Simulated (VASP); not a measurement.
# B3C2 (I4/mmm) in VASP: relaxation of cell and atoms with PBE

Aim: the relaxation of cell and atoms of B3C2 with PBE.

Program: VASP 6.6.1. These are calculated values, not measurements. Logs are shortened: lines on timing, memory, paths and dates and some standing lists are left out, and cuts for length are marked.

## 1. The cell of the first run

The structure is tetragonal, space group I4/mmm (No. 139). Conventional cell: a = 4.354 Å, b = 4.354 Å, c = 5.800 Å, α = 90.00°, β = 90.00°, γ = 90.00°. B (site symmetry 4/mmm) has 4 C at 2.18 Å and 8 B at 2.62 Å within 2.9 Å. B (site symmetry -4m2) has 2 C at 1.45 Å within 1.9 Å. Within 1.9 Å of C (site symmetry mmm) lie 2 B at 1.45 Å.

The cell was generated, and may not be a known phase.

## 2. Relaxation of cell and atoms, PBE

INCAR

```
SYSTEM = B3C2
ALGO = Normal ; EDIFF = 1E-7
EDIFFG = -0.08 ; ENCUT = 600
GGA = PE ; GGA_COMPAT = .False.
IBRION = 2 ; ISIF = 3
ISMEAR = 0 ; LASPH = .True.
LCHARG = .False. ; LREAL = .False.
LWAVE = .False. ; NELM = 120
NELMIN = 4 ; NSW = 36
PREC = Accurate ; SIGMA = 0.2
```

KPOINTS

```
k-points
0
Gamma
  5 5 5
  0 0 0
```

POSCAR

```
B3C2
1.0
   -2.1770978200      2.1770978200      2.9002352300
    2.1770978200     -2.1770978200      2.9002352300
    2.1770978200      2.1770978200     -2.9002352300
B C
3 2
Direct
    0.0000000000      0.0000000000      0.0000000000
    0.7500000000      0.2500000000      0.5000000000
    0.2500000000      0.7500000000      0.5000000000
    0.5000000000      0.0000000000      0.5000000000
    0.0000000000      0.5000000000      0.5000000000
```

Potentials or basis: VASP PAW PBE potentials, release 64 (B, C).

Run with:

```
cat potpaw_PBE.64/B/POTCAR potpaw_PBE.64/C/POTCAR > POTCAR
mpirun -np 1 vasp_std > vasp.out
```

OUTCAR:

```text
SYSTEM = B3C2
   EDIFF = 1E-7
   EDIFFG = -0.08
   ENCUT = 600
   GGA = PE
   IBRION = 2
   ISIF = 3
   ISMEAR = 0
   LASPH = .True.
   LREAL = .False.
   NELM = 120
   NELMIN = 4
   NSW = 36
   PREC = Accurate

 ion  position               nearest neighbor table
   1  0.000  0.000  0.000-
   2  0.750  0.250  0.500-   4 1.45   5 1.45
   3  0.250  0.750  0.500-   4 1.45   5 1.45
   4  0.500  0.000  0.500-   2 1.45   3 1.45
   5  0.000  0.500  0.500-   2 1.45   3 1.45

  LATTYP: Found a body centered tetragonal cell.
 ALAT       =     4.3541956400
 C/A-ratio  =     1.3321566001

  Lattice vectors:

 A1 = (  -2.1770978200,   2.1770978200,   2.9002352300)
 A2 = (   2.1770978200,  -2.1770978200,   2.9002352300)
 A3 = (   2.1770978200,   2.1770978200,  -2.9002352300)

Analysis of symmetry for initial positions (statically):
=====================================================================
 Subroutine PRICEL returns:
 Original cell was already a primitive cell.

 Routine SETGRP: Setting up the symmetry group for a
 body centered tetragonal supercell.

 Subroutine GETGRP returns: Found 16 space group operations
 (whereof 16 operations were pure point group operations)
 out of a pool of 16 trial point group operations.

The static configuration has the point symmetry D_4h.

Analysis of symmetry for dynamics (positions and initial velocities):
=====================================================================
 Subroutine PRICEL returns:
 Original cell was already a primitive cell.

 Routine SETGRP: Setting up the symmetry group for a
 body centered tetragonal supercell.

 Subroutine GETGRP returns: Found 16 space group operations
 (whereof 16 operations were pure point group operations)
 out of a pool of 16 trial point group operations.

The dynamic configuration has the point symmetry D_4h.

 Subroutine INISYM returns: Found 16 space group operations
 (whereof 16 operations are pure point group operations),
 and found     1 'primitive' translations

----------------------------------------------------------------------------------------

                                     Primitive cell

  volume of cell :      54.9856

  direct lattice vectors                    reciprocal lattice vectors
    -2.177097820  2.177097820  2.900235230     0.000000000  0.229663544  0.172399809
     2.177097820 -2.177097820  2.900235230     0.229663544  0.000000000  0.172399809
     2.177097820  2.177097820 -2.900235230     0.229663544  0.229663544  0.000000000

  length of vectors
     4.229760540  4.229760540  4.229760540     0.287170746  0.287170746  0.324793298

  position of ions in fractional coordinates (direct lattice)
     0.000000000  0.000000000  0.000000000
     0.750000000  0.250000000  0.500000000
     0.250000000  0.750000000  0.500000000
     0.500000000  0.000000000  0.500000000
     0.000000000  0.500000000  0.500000000

  ion indices of the primitive-cell ions
   primitive index   ion index
                 1           1
                 2           2
                 3           3
                 4           4
                 5           5

----------------------------------------------------------------------------------------

 KPOINTS: k-points

Automatic generation of k-mesh.
 Grid dimensions read from file:
 generate k-points for:    5    5    5

 Generating k-lattice:

  Cartesian coordinates                     Fractional coordinates (reciprocal lattice)
     0.000000000  0.045932709  0.034479962     0.200000000 -0.000000000  0.000000000
     0.045932709  0.000000000  0.034479962    -0.000000000  0.200000000  0.000000000
     0.045932709  0.045932709  0.000000000     0.000000000  0.000000000  0.200000000

  Length of vectors
     0.057434149  0.057434149  0.064958660

  Shift w.r.t. Gamma in fractional coordinates (k-lattice)
     0.000000000  0.000000000  0.000000000

 Subroutine IBZKPT returns following result:
 ===========================================

 Found     18 irreducible k-points:

 Following reciprocal coordinates:
            Coordinates               Weight
  0.000000  0.000000  0.000000      1.000000
  0.200000  0.000000 -0.000000      8.000000
  0.400000  0.000000  0.000000      8.000000
  0.200000  0.200000  0.000000      8.000000
  0.400000  0.200000 -0.000000     16.000000
 -0.400000  0.200000 -0.000000     16.000000
[... 10 lines left out ...]
 -0.400000  0.400000  0.400000      4.000000
 -0.400000 -0.400000  0.400000      2.000000
   k-points           NKPTS =     18   k-points in BZ     NKDIM =     18   number of bands    NBANDS=     12
   number of dos      NEDOS =    301   number of ions     NIONS =      5
   total plane-waves  NPLWV =  46656
   dimension x,y,z NGX =    36 NGY =   36 NGZ =   36
   dimension x,y,z NGXF=    72 NGYF=   72 NGZF=   72
   ions per type =               3   2
   NGX,Y,Z   is equivalent  to a cutoff of  14.15, 14.15, 14.15 a.u.
   NGXF,Y,Z  is equivalent  to a cutoff of  28.30, 28.30, 28.30 a.u.
 SYSTEM =  B3C2
   PREC   = accura    normal or accurate (medium, high low for compatibility)
   ISTART =      0    job   : 0-new  1-cont  2-samecut
   ICHARG =      2    charge: 1-file 2-atom 10-const
   ISPIN  =      1    spin polarized calculation?
   LNONCOLLINEAR =      F non collinear calculations
   LSORBIT =      F    spin-orbit coupling
   LASPH  =      T    aspherical Exc in radial PAW
   ENCUT  =  600.0 eV  44.10 Ry    6.64 a.u.   8.45  8.45  8.45*2*pi/ulx,y,z
   NELM   =    120;   NELMIN=  4; NELMDL= -5     # of ELM steps
   EDIFF  = 0.1E-06   stopping-criterion for ELM
   LREAL  =      F    real-space projection
   EDIFFG = -.8E-01   stopping-criterion for IOM
   NSW    =     36    number of steps for IOM
   IBRION =      2    ionic relax: 0-MD 1-quasi-New 2-CG
   NFREE  =      1    steps in history (QN), initial steepest desc. (CG)
   ISIF   =      3    stress and relaxation
   ISYM   =      2    0-nonsym 1-usesym 2-fastsym
   POTIM  = 0.5000    time-step for ionic-motion
   TEBEG  =    0.0;   TEEND  =   0.0 temperature during run
   PSTRESS=    0.0 pullay stress
   NELECT =      17.0000    total number of electrons
   NUPDOWN=      -1.0000    fix difference up-down
   EMIN   =  10.00;   EMAX   =-10.00  energy-range for DOS
   EFERMI =   0.00;   METHOD = LEGACY
   ISMEAR =     0;   SIGMA  =   0.20  broadening in eV -4-tet -1-fermi 0-gaus
   EFERMI_NEDOS =   21; number of points for ismear=-14 and -15
   IALGO  =     38    algorithm
   IMIX   =      4    mixing-type and parameters
     AMIX     =   0.40;   BMIX     =  1.00
     AMIX_MAG =   1.60;   BMIX_MAG =  1.00
  volume/ion in A,a.u.               =      11.00        74.21
  Fermi-wavevector in a.u.,A,eV,Ry     =   1.106984  2.091897 16.672771  1.225414
  Thomas-Fermi vector in A             =   2.243492
   LORBIT       =      0    0 simple, 1 ext, 2 COOP (PROOUT), +10 PAW based schemes
   GGA     = PE    functional components
   LHFCALC =     F    Hartree Fock is set to
   AEXX    =    0.0000 exact exchange contribution
   IVDW    =     0    specifies the selected vdW correction
   LEPSILON=     F    determine dielectric tensor
   LRPA    =     F    only Hartree local field effects (RPA)
 conjugate gradient relaxation of ions
 non-spin polarized calculation
 Gauss-broadening in eV      SIGMA  =   0.20
  energy-cutoff  :      600.00
  volume of cell :       54.99
 maximum number of plane-waves:      1854
 NGX is ok and might be reduce to    36

--------------------------------------- Ionic step        1  -------------------------------------------

 number of electron      17.0000001 magnetization

 Free energy of the ion-electron system (eV)
  ---------------------------------------------------
  ext. energy  EPLUGINS =         0.00000000
  ---------------------------------------------------
  free energy    TOTEN  =       -31.49686147 eV

  energy without entropy =      -31.47092344  energy(sigma->0) =      -31.48389245

 E-fermi :   2.7272     XC(G=0):  -9.8623

 val. band max:        2.6803215608   @ k =  -0.4000   0.4000   0.4000
 cond. band min:       2.7525782119   @ k =  -0.4000   0.4000   0.2000
 fundamental gap:      0.0722566510
 Fermi energy:         2.7272103109

 k-point     1 :       0.0000    0.0000    0.0000
  band No.  band energies     occupation
      1     -11.5889      2.00000
      2      -8.1853      2.00000
      3      -4.8646      2.00000
      4      -3.4302      2.00000
      5      -1.3555      2.00000
      6      -1.3555      2.00000
      7       0.4185      2.00000
      8       1.3854      2.00000
      9       1.3854      2.00000
     10       2.9324      0.14683
     11       2.9324      0.14683
     12       4.1399      0.00000
[... 363 lines left out ...]
  FREE ENERGIE OF THE ION-ELECTRON SYSTEM (eV)
  ---------------------------------------------------
  free  energy   TOTEN  =       -31.6363667790 eV

  energy  without entropy=      -31.6106471284  energy(sigma->0) =      -31.62350695

[... ionic steps 4 to 7 ...]

--------------------------------------- Ionic step        8  -------------------------------------------

 number of electron      17.0000000 magnetization

------------------------ aborting loop because EDIFF is reached ----------------------------------------

  FORCE on cell =-STRESS in cart. coord.  units (eV):
  Direction    XX          YY          ZZ          XY          YZ          ZX
  --------------------------------------------------------------------------------------
  -------------------------------------------------------------------------------------
  Total        0.0151898      0.0151898      0.7833100      0.0000000      0.0000000      0.0000000
  in kB        0.5565223      0.5565223     28.6988772      0.0000000      0.0000000      0.0000000
  external PRESSURE =       9.9373072 kB  Pullay stress =       0.0000000 kB
[... 63 lines left out ...]
  energy  without entropy=      -31.8799357207  energy(sigma->0) =      -31.89755236

--------------------------------------- Ionic step       10  -------------------------------------------

 number of electron      17.0000000 magnetization

 Free energy of the ion-electron system (eV)
  ---------------------------------------------------
  ext. energy  EPLUGINS =         0.00000000
  ---------------------------------------------------
  free energy    TOTEN  =       -31.92406184 eV

  energy without entropy =      -31.88897896  energy(sigma->0) =      -31.90652040

 E-fermi :   4.8560     XC(G=0): -10.8864

 val. band max:        4.7453864317   @ k =   0.2000   0.2000   0.0000
 cond. band min:       4.8706561571   @ k =  -0.2000   0.4000   0.2000
 fundamental gap:      0.1252697254
 Fermi energy:         4.8560303037

 k-point     1 :       0.0000    0.0000    0.0000
  band No.  band energies     occupation
      1     -11.2474      2.00000
      2      -6.2891      2.00000
      3      -2.7686      2.00000
      4      -2.2919      2.00000
      5      -0.6082      2.00000
      6      -0.6082      2.00000
      7       3.4299      2.00000
      8       3.4299      2.00000
      9       4.0014      2.00000
     10       4.1474      2.00000
     11       4.1474      2.00000
     12       6.1614      0.00000
[... 285 lines left out ...]
  FREE ENERGIE OF THE ION-ELECTRON SYSTEM (eV)
  ---------------------------------------------------
  free  energy   TOTEN  =       -31.9240618422 eV

  energy  without entropy=      -31.8889789597  energy(sigma->0) =      -31.90652040

 reached required accuracy - stopping structural energy minimisation
```

Wall time 3.4 min (1 thread of Intel Xeon 8481C, shared host); peak memory 0.2 GiB.

What came out:

- Free energy: -31.9241 eV
- Relaxed volume: 8.77 Å³/atom
- Relaxed cell: a = 3.975 Å, b = 3.975 Å, c = 3.975 Å, α = 120.80°, β = 120.80°, γ = 88.62°
- Space group after relaxing (to 0.1 Å): I4/mmm (No. 139)
- Energy gained by relaxing: 85.4 meV/atom
- Ionic steps: 10
- Pressure after relaxing: 0.0 GPa
- Band gap on the k mesh: zero (an odd number of electrons rules out a gap without spin polarisation)

The path:
| step | energy change (eV) | largest force (eV/Å) | pressure (GPa) | volume (Å³) |
| --- | --- | --- | --- | --- |
| 1 | 0.0000 | 0.0000 | -13.23 | 54.99 |
| 2 | 0.3650 | 0.0000 | 20.12 | 48.03 |
| 3 | -0.1395 | 0.0000 | -3.91 | 52.51 |
| 4 | -0.1399 | 0.0000 | -3.40 | 52.39 |
| 5 | -0.2679 | 0.0000 | -2.61 | 49.59 |
| 6 | -0.4222 | 0.0000 | 2.09 | 42.95 |
| 7 | -0.4249 | 0.0000 | 0.44 | 44.18 |
| 8 | -0.4263 | 0.0000 | 0.99 | 43.73 |
| 9 | -0.4183 | 0.0000 | -3.28 | 44.32 |
| 10 | -0.4272 | 0.0000 | -0.05 | 43.87 |

Final structure:
```
B C
1.0
    -1.96361    1.96361    2.84449
     1.96361   -1.96361    2.84449
     1.96361    1.96361   -2.84449
B C
3 2
Direct
  0.00000 0.00000 0.00000
  0.75000 0.25000 0.50000
  0.25000 0.75000 0.50000
  0.50000 0.00000 0.50000
  0.00000 0.50000 0.50000
```

Caveat: the k points lie up to 0.39 Å⁻¹ apart in the final cell, too coarse for converged energies and pressures of a metal; the volume moved by over 15 % at a fixed basis, so the end points are rough; an odd number of electrons without spin polarisation forces a metal; a magnetic or distorted state may lie lower.

The gap in the log of VASP goes by the Fermi energy; the results here count the filled bands.